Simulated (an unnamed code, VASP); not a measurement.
**MoS2 in VASP and in the unnamed code**

INCAR

```
SYSTEM = MoS2
PREC = Accurate
ENCUT = 500
EDIFF = 1E-6
ISMEAR = 0
SIGMA = 0.02
LREAL = .FALSE.
LASPH = .TRUE.
NELM = 120
ALGO = Normal
ISIF = 2
LWAVE = .FALSE.
LCHARG = .FALSE.
GGA = PE
IVDW = 12
NBANDS = 35
GGA_COMPAT = .FALSE.
```

The input KPOINTS:

```
regular mesh
0
G
  15 15 4
  0 0 0
```

Contents of POSCAR:

```
MoS2
1.0
    3.1492952823      0.0000000000      0.0000000000
   -1.5746476412      2.7273697185      0.0000000000
    0.0000000000      0.0000000000     12.0890915736
Mo S
2 4
Direct
    0.3333333333      0.6666666667      0.2500000000
    0.6666666667      0.3333333333      0.7500000000
    0.3333333333      0.6666666667      0.6204762356
    0.6666666667      0.3333333333      0.1204762356
    0.3333333333      0.6666666667      0.8795237644
    0.6666666667      0.3333333333      0.3795237644
```

Input for the unnamed code:

```yaml
crystal:
  lattice:
    - [3.1492952823, 0.0, 0.0]
    - [-1.5746476412, 2.7273697185, 0.0]
    - [0.0, 0.0, 12.0890915736]
  atoms:
    - { symbol: Mo, position: [0.3333333333, 0.6666666667, 0.25] }
    - { symbol: Mo, position: [0.6666666667, 0.3333333333, 0.75] }
    - { symbol: S, position: [0.3333333333, 0.6666666667, 0.6204762356] }
    - { symbol: S, position: [0.6666666667, 0.3333333333, 0.1204762356] }
    - { symbol: S, position: [0.3333333333, 0.6666666667, 0.8795237644] }
    - { symbol: S, position: [0.6666666667, 0.3333333333, 0.3795237644] }
basis:
  ecutwfc: 420
kpoints:
  mp_grid: { grid: [15, 15, 4] }
  band_path: { path: [VBM, CBM], npoints: 2 }
hamiltonian:
  xc: pbe
  dispersion: d3bj
  pseudopotentials: { kind: paw }
scf:
  occupations: { method: gaussian, width: 0.02 }
output:
  forces: false
  stress: false
  eigenvalues: true
checkpoint:
  read: start.run
  write: ck
  compress: false
  write_wavefunctions: false
  write_every: 100000
```

Alike in both runs: task single point; functional PBE; dispersion D3(BJ); k mesh 15 × 15 × 4; occupations gaussian, width 0.02 eV; no spin polarisation.

|  | VASP | unnamed code |
| --- | --- | --- |
| version | VASP 6.6.1 | unnamed code |
| potentials or method | VASP PAW PBE potentials, release 64 (Mo_sv, S) | scalar-relativistic, plane waves, PAW |
| plane-wave cutoff (eV) | 500 | 420 |
| valence electrons in the cell | 52 | 52 |

The unnamed code gave:

* gap on the k mesh at the Fermi level (eV): 0.81
* least direct gap on the mesh (eV): 1.70

Task: Which values does VASP return?

Result: gap on the k mesh at the Fermi level (eV): 0.83; least direct gap on the mesh (eV): 1.70.

Run times:

|  | VASP | unnamed code |
| --- | --- | --- |
| wall time | not given | 2.5 s |
| run on | 1 core | 4 threads |
| processor | virtual AMD Turin | AMD EPYC 9R45 (Zen 5) |
| launch command | `mpirun -np 1 vasp_std > vasp.out` | `dft run input.yaml --threads 4 --pin off --max-ram 10240MiB --backend cpu --events-out ev --progress --plain --runs-dir out` |

Each run was timed once on a host shared with other jobs, which can slow it. A run may also have computed things that aren't shown. The unnamed code was a development build. These times show the scale of the cost.
